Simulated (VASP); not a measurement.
# Ta2N (P-3m1) in VASP: a series of runs

The runs below take Ta2N through relaxation of cell and atoms, with PBEsol.

Program: VASP 6.6.1. These are calculated values, not measurements. Logs are shortened: lines on timing, memory, paths and dates and some standing lists are left out, and cuts for length are marked.

## (1) The cell of the first run

Symmetry: P-3m1, No. 164, trigonal system. The conventional cell has a = 3.113 Å, b = 3.113 Å, c = 4.870 Å, α = 90.00°, β = 90.00°, γ = 120.00°. Ta (site symmetry 3m) has 3 N at 2.18 Å and 12 Ta at 2.99 to 3.11 Å within 3.2 Å. Within 2.9 Å of N (site symmetry -3m) lie 6 Ta at 2.18 Å.

## (2) Relaxation of cell and atoms, PBEsol, target pressure 2 GPa, at which the enthalpy is minimised

Contents of INCAR:

```
SYSTEM = Ta2N
  PREC = Accurate
  ENCUT = 600
  EDIFF = 1E-6
  ISMEAR = -1
  SIGMA = 0.05
  LREAL = .FALSE.
  LASPH = .TRUE.
  NELM = 100
  ALGO = Normal
  ISIF = 3
  LWAVE = .FALSE.
  LCHARG = .FALSE.
  GGA = PS
  IBRION = 2
  NSW = 60
  EDIFFG = -0.01
  PSTRESS = 20.0
```

Contents of KPOINTS:

```
Automatic mesh
0
G
  10 10 6
  0 0 0
```

Contents of POSCAR:

```
Ta2N
1.0
    3.1128615060      0.0000000000      0.0000000000
   -1.5564307530      2.6958171426      0.0000000000
    0.0000000000      0.0000000000      4.8698410000
Ta N
2 1
Direct
    0.3333333333      0.6666666667      0.2547110000
    0.6666666667      0.3333333333      0.7452890000
    0.0000000000      0.0000000000      0.0000000000
```

Potentials or basis: VASP PAW PBE potentials, release 64 (Ta_pv, N).

Started as:

```sh
cat potpaw_PBE.64/Ta_pv/POTCAR potpaw_PBE.64/N/POTCAR > POTCAR
mpirun -np 1 vasp_std > vasp.out
```

OUTCAR:

```text
SYSTEM = Ta2N
   PREC = Accurate
   ENCUT = 600
   EDIFF = 1E-6
   ISMEAR = -1
   LREAL = .FALSE.
   LASPH = .TRUE.
   NELM = 100
   ISIF = 3
   GGA = PS
   IBRION = 2
   NSW = 60
   EDIFFG = -0.01
   PSTRESS = 20.0

 ion  position               nearest neighbor table
   1  0.333  0.667  0.255-   3 2.18   3 2.18   3 2.18   2 2.99   2 2.99   2 2.99   2 3.06   2 3.06
                             2 3.06
   2  0.667  0.333  0.745-   3 2.18   3 2.18   3 2.18   1 2.99   1 2.99   1 2.99   1 3.06   1 3.06
                             1 3.06
   3  0.000  0.000  0.000-   1 2.18   2 2.18   1 2.18   2 2.18   2 2.18   1 2.18

  LATTYP: Found a hexagonal cell.
 ALAT       =     3.1128615060
 C/A-ratio  =     1.5644258476

  Lattice vectors:

 A1 = (   3.1128615060,   0.0000000000,   0.0000000000)
 A2 = (  -1.5564307530,   2.6958171426,   0.0000000000)
 A3 = (   0.0000000000,   0.0000000000,   4.8698410000)

Analysis of symmetry for initial positions (statically):
=====================================================================
 Subroutine PRICEL returns:
 Original cell was already a primitive cell.

 Routine SETGRP: Setting up the symmetry group for a
 hexagonal supercell.

 Subroutine GETGRP returns: Found 12 space group operations
 (whereof 12 operations were pure point group operations)
 out of a pool of 24 trial point group operations.

The static configuration has the point symmetry D_3d.

Analysis of symmetry for dynamics (positions and initial velocities):
=====================================================================
 Subroutine PRICEL returns:
 Original cell was already a primitive cell.

 Routine SETGRP: Setting up the symmetry group for a
 hexagonal supercell.

 Subroutine GETGRP returns: Found 12 space group operations
 (whereof 12 operations were pure point group operations)
 out of a pool of 24 trial point group operations.

The dynamic configuration has the point symmetry D_3d.

 Subroutine INISYM returns: Found 12 space group operations
 (whereof 12 operations are pure point group operations),
 and found     1 'primitive' translations

----------------------------------------------------------------------------------------

                                     Primitive cell

  volume of cell :      40.8663

  direct lattice vectors                    reciprocal lattice vectors
     3.112861506  0.000000000  0.000000000     0.321247829  0.185472520  0.000000000
    -1.556430753  2.695817143  0.000000000     0.000000000  0.370945041  0.000000000
     0.000000000  0.000000000  4.869841000     0.000000000  0.000000000  0.205345513

  length of vectors
     3.112861506  3.112861506  4.869841000     0.370945041  0.370945041  0.205345513

  position of ions in fractional coordinates (direct lattice)
     0.333333333  0.666666667  0.254711000
     0.666666667  0.333333333  0.745289000
     0.000000000  0.000000000  0.000000000

  ion indices of the primitive-cell ions
   primitive index   ion index
                 1           1
                 2           2
                 3           3

----------------------------------------------------------------------------------------

 KPOINTS: Automatic mesh

Automatic generation of k-mesh.
 Grid dimensions read from file:
 generate k-points for:   10   10    6

 Generating k-lattice:

  Cartesian coordinates                     Fractional coordinates (reciprocal lattice)
     0.032124783  0.018547252  0.000000000     0.100000000  0.000000000  0.000000000
     0.000000000  0.037094504  0.000000000     0.000000000  0.100000000  0.000000000
     0.000000000  0.000000000  0.034224252     0.000000000  0.000000000  0.166666667

  Length of vectors
     0.037094504  0.037094504  0.034224252

  Shift w.r.t. Gamma in fractional coordinates (k-lattice)
     0.000000000  0.000000000  0.000000000

 Subroutine IBZKPT returns following result:
 ===========================================

 Found     72 irreducible k-points:

 Following reciprocal coordinates:
            Coordinates               Weight
  0.000000  0.000000  0.000000      1.000000
  0.100000 -0.000000  0.000000      6.000000
  0.200000 -0.000000  0.000000      6.000000
  0.300000 -0.000000  0.000000      6.000000
  0.400000 -0.000000  0.000000      6.000000
  0.500000  0.000000  0.000000      3.000000
[... 16 lines left out ...]
  0.000000  0.400000  0.166667      6.000000
  0.500000  0.000000  0.166667      6.000000
 [... further k-points ...]
   k-points           NKPTS =     72   k-points in BZ     NKDIM =     72   number of bands    NBANDS=     17
   number of dos      NEDOS =    301   number of ions     NIONS =      3
   total plane-waves  NPLWV =  31360
   dimension x,y,z NGX =    28 NGY =   28 NGZ =   40
   dimension x,y,z NGXF=    56 NGYF=   56 NGZF=   80
   ions per type =               2   1
   NGX,Y,Z   is equivalent  to a cutoff of  14.95, 14.95, 13.66 a.u.
   NGXF,Y,Z  is equivalent  to a cutoff of  29.91, 29.91, 27.31 a.u.
 SYSTEM =  Ta2N
   PREC   = accura    normal or accurate (medium, high low for compatibility)
   ISTART =      0    job   : 0-new  1-cont  2-samecut
   ICHARG =      2    charge: 1-file 2-atom 10-const
   ISPIN  =      1    spin polarized calculation?
   LNONCOLLINEAR =      F non collinear calculations
   LSORBIT =      F    spin-orbit coupling
   LASPH  =      T    aspherical Exc in radial PAW
   ENCUT  =  600.0 eV  44.10 Ry    6.64 a.u.   6.22  6.22  9.73*2*pi/ulx,y,z
   NELM   =    100;   NELMIN=  2; NELMDL= -5     # of ELM steps
   EDIFF  = 0.1E-05   stopping-criterion for ELM
   LREAL  =      F    real-space projection
   EDIFFG = -.1E-01   stopping-criterion for IOM
   NSW    =     60    number of steps for IOM
   IBRION =      2    ionic relax: 0-MD 1-quasi-New 2-CG
   NFREE  =      1    steps in history (QN), initial steepest desc. (CG)
   ISIF   =      3    stress and relaxation
   ISYM   =      2    0-nonsym 1-usesym 2-fastsym
   POTIM  = 0.5000    time-step for ionic-motion
   TEBEG  =    0.0;   TEEND  =   0.0 temperature during run
   PSTRESS=   20.0 pullay stress
   NELECT =      27.0000    total number of electrons
   NUPDOWN=      -1.0000    fix difference up-down
   EMIN   =  10.00;   EMAX   =-10.00  energy-range for DOS
   EFERMI =   0.00;   METHOD = LEGACY
   ISMEAR =    -1;   SIGMA  =   0.05  broadening in eV -4-tet -1-fermi 0-gaus
   EFERMI_NEDOS =   21; number of points for ismear=-14 and -15
   IALGO  =     38    algorithm
   IMIX   =      4    mixing-type and parameters
     AMIX     =   0.40;   BMIX     =  1.00
     AMIX_MAG =   1.60;   BMIX_MAG =  1.00
  volume/ion in A,a.u.               =      13.62        91.93
  Fermi-wavevector in a.u.,A,eV,Ry     =   1.425852  2.694469 27.661374  2.033054
  Thomas-Fermi vector in A             =   2.546192
   LORBIT       =      0    0 simple, 1 ext, 2 COOP (PROOUT), +10 PAW based schemes
   GGA     = PS    functional components
   LHFCALC =     F    Hartree Fock is set to
   AEXX    =    0.0000 exact exchange contribution
   IVDW    =     0    specifies the selected vdW correction
   LEPSILON=     F    determine dielectric tensor
   LRPA    =     F    only Hartree local field effects (RPA)
 conjugate gradient relaxation of ions
 non-spin polarized calculation
  energy-cutoff  :      600.00
  volume of cell :       40.87
 maximum number of plane-waves:      1387
 NGX is ok and might be reduce to    28

--------------------------------------- Ionic step        1  -------------------------------------------

 number of electron      26.9999997 magnetization

 Free energy of the ion-electron system (eV)
  ---------------------------------------------------
  ext. energy  EPLUGINS =         0.00000000
  ---------------------------------------------------
  free energy    TOTEN  =       -36.46250534 eV

  energy without entropy =      -36.44882689  energy(sigma->0) =      -36.45566612

------------------------ aborting loop because EDIFF is reached ----------------------------------------

  FORCE on cell =-STRESS in cart. coord.  units (eV):
  Direction    XX          YY          ZZ          XY          YZ          ZX
  --------------------------------------------------------------------------------------
  -------------------------------------------------------------------------------------
  Total       -2.2773358     -2.2773358     -2.1073999      0.0000000      0.0000000      0.0000000
  in kB      -89.2837963    -89.2837963    -82.6213940      0.0000000      0.0000000      0.0000000
  external PRESSURE =    -107.0629956 kB  Pullay stress =      20.0000000 kB
[... 100 lines left out ...]
  energy  without entropy=      -36.4830782161  energy(sigma->0) =      -36.48969138

  enthalpy is  TOTEN    =       -36.0038010285 eV   P V=        0.4925035109

[... ionic steps 4 to 7 ...]

--------------------------------------- Ionic step        8  -------------------------------------------

 number of electron      27.0000000 magnetization

------------------------ aborting loop because EDIFF is reached ----------------------------------------
[... 73 lines left out ...]
--------------------------------------- Ionic step       10  -------------------------------------------

 number of electron      27.0000000 magnetization

 Free energy of the ion-electron system (eV)
  ---------------------------------------------------
  ext. energy  EPLUGINS =         0.00000000
  ---------------------------------------------------
  free energy    TOTEN  =       -36.49567493 eV

  energy without entropy =      -36.48280591  energy(sigma->0) =      -36.48924042

 E-fermi :   7.6425     XC(G=0): -13.1734

 val. band max:        7.6369423914   @ k =  -0.1000   0.4000   0.1667
 cond. band min:       7.6492817554   @ k =   0.2000   0.1000   0.1667
 fundamental gap:      0.0123393640
 Fermi energy:         7.6424930830

 k-point     1 :       0.0000    0.0000    0.0000
  band No.  band energies     occupation
      1     -27.9938      2.00000
      2     -27.1559      2.00000
      3     -27.1559      2.00000
      4     -27.0179      2.00000
      5     -27.0179      2.00000
      6     -26.9056      2.00000
[... 457 lines left out ...]
      4     -27.3618      2.00000
      5     -27.1415      2.00000
      6     -27.1229      2.00000
[... 9 lines left out ...]
     16      11.2747      0.00000
     17      11.4934      0.00000

 [... further k-points ...]

------------------------ aborting loop because EDIFF is reached ----------------------------------------

  FORCE on cell =-STRESS in cart. coord.  units (eV):
  Direction    XX          YY          ZZ          XY          YZ          ZX
  --------------------------------------------------------------------------------------
  -------------------------------------------------------------------------------------
  Total        0.4805358      0.4805358      0.5038514     -0.0000000      0.0000000      0.0000000
  in kB       19.5551074     19.5551074     20.5039200     -0.0000000      0.0000000      0.0000000
  external PRESSURE =      -0.1286217 kB  Pullay stress =      20.0000000 kB
[... 22 lines left out ...]
  energy  without entropy=      -36.4828059137  energy(sigma->0) =      -36.48924042

  enthalpy is  TOTEN    =       -36.0042065846 eV   P V=        0.4914683444

 reached required accuracy - stopping structural energy minimisation
```

Wall time 4.6 min (1 thread of Intel Xeon Platinum 8259CL at 2.50GHz (Skylake/Cascade Lake), shared host); peak memory 0.22 GiB.

What came out:

```yaml
Free_energy: -36.4957 eV
Relaxed_volume: 13.12 Å³/atom
Relaxed_cell: a = 3.069 Å, b = 3.069 Å, c = 4.826 Å, α = 90.00°, β = 90.00°, γ = 120.00°
Space_group_after_relaxing_to_0.1_Å: P-3m1 (No. 164)
Energy_change_on_relaxing_the_run_minimises_the_enthalpy: -11.1 meV/atom
Ionic_steps: 10
Pressure_after_relaxing: 2.0 GPa
Largest_force_after_relaxing: 0.009 eV/Å
Band_gap_on_the_k_mesh: zero (an odd number of electrons rules out a gap without spin polarisation)
```

Forces in eV/Å, atoms in the order of the input:
```
Ta   0.000  0.000 -0.009
Ta   0.000  0.000  0.009
N    0.000  0.000  0.000
```

The path:
```csv
step,energy change (eV),largest force (eV/Å),pressure (GPa),volume (Å³)
1,0.0000,0.2488,-8.71,40.87
2,0.4271,1.1050,40.48,35.72
3,-0.0338,0.0224,1.54,39.45
4,-0.0333,0.0328,1.87,39.41
5,-0.0329,0.0392,2.11,39.38
6,-0.0330,0.0239,2.15,39.37
7,-0.0328,0.0155,2.19,39.34
8,-0.0328,0.0065,2.18,39.35
9,-0.0339,0.0120,1.42,39.44
10,-0.0332,0.0093,1.99,39.37
```

Final structure:
```
CELL_PARAMETERS angstrom
3.06915 0.00000 0.00000
-1.53457 2.65796 0.00000
0.00000 0.00000 4.82625
ATOMIC_POSITIONS crystal
Ta 0.33333 0.66667 0.25492
Ta 0.66667 0.33333 0.74508
N 0.00000 0.00000 0.00000
```

Levels at points of the mesh, in eV from the Fermi level:
```csv
k point,band 10,band 11,band 12,band 13,band 14,band 15,band 16,band 17
"(0.00, 0.00, 0.00)",-6.19,-4.92,-0.75,-0.26,-0.26,0.31,0.31,0.31
"(0.50, 0.00, 0.00)",-6.52,-4.75,-2.63,-1.31,1.80,2.04,3.94,4.20
"(0.00, 0.00, 0.50)",-6.38,-2.99,-2.65,-1.16,-1.16,1.86,2.14,2.39
"(0.50, 0.00, 0.50)",-6.23,-3.43,-2.14,-2.10,-0.29,0.77,3.51,3.75
```

Caveat: the cell is relaxed towards a set pressure, so the run minimises the enthalpy, not the energy; the PAW data sets were made with another functional, which shifts forces and pressure a little; spin-orbit coupling is left out, which moves the levels of the heavy elements.

[end of part 1 of 2]

The gap in the log of VASP goes by the Fermi energy; the results here count the filled bands.